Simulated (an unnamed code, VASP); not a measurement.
**One calculation of C, two programs**

```xyz
2
Lattice="1.2280 0.7090 3.4140 -1.2280 0.7090 3.4140 0.0000 -1.4180 3.4140" Properties=species:S:1:pos:R:3 pbc="T T T"
C     0.0000    0.0000    1.6797
C     0.0000    0.0000    8.5622
```

Change from the starting cell: zz strain of +2 %.

Alike in both runs: task single point; functional PBEsol; k mesh 17 × 17 × 17; occupations fermi-dirac, width 0.03 eV; no spin polarisation.

|  | VASP | unnamed code |
| --- | --- | --- |
| version | VASP 6.6.1 | unnamed code |
| potentials or method | VASP PAW PBE potentials, release 64 (C), cutoff 520 eV | all-electron LAPW, scalar-relativistic |

The unnamed code gave:

| Quantity | Value |
| --- | --- |
| pressure (GPa) | 0.9 |
| traceless stress, the component that is largest in VASP (GPa) | -0.54 |
| rms of the force components (eV/Å) | 0.519 |

**Question.** What did VASP give for the same quantities?

**Answer.** Pressure (GPa): 1.7; traceless stress, the component that is largest in VASP (GPa): -1.34; rms of the force components (eV/Å): 0.516.

VASP's potentials were made for PBE, not for PBEsol. Atom by atom the forces differ by 0.003 eV/Å (rms over components). The unnamed code ran all-electron here, and VASP with PAW potentials.

Time and hardware:

|  | VASP | unnamed code |
| --- | --- | --- |
| wall time | not given | 25 s |
| run on | 1 core | 1 thread |
| processor | AMD EPYC 7R13 (Zen 3) | Intel Xeon 6975P-C (Granite Rapids) |
| launch command | `mpirun -np 1 vasp_std > vasp.out` | `dft run input.yaml --threads 1 --pin off --max-ram 3072MiB --backend cpu --events-out ev --progress --plain --runs-dir out` |

Each run was timed once on a shared host, so it is rough. A time includes anything else that the run computed. The unnamed code was a development build.
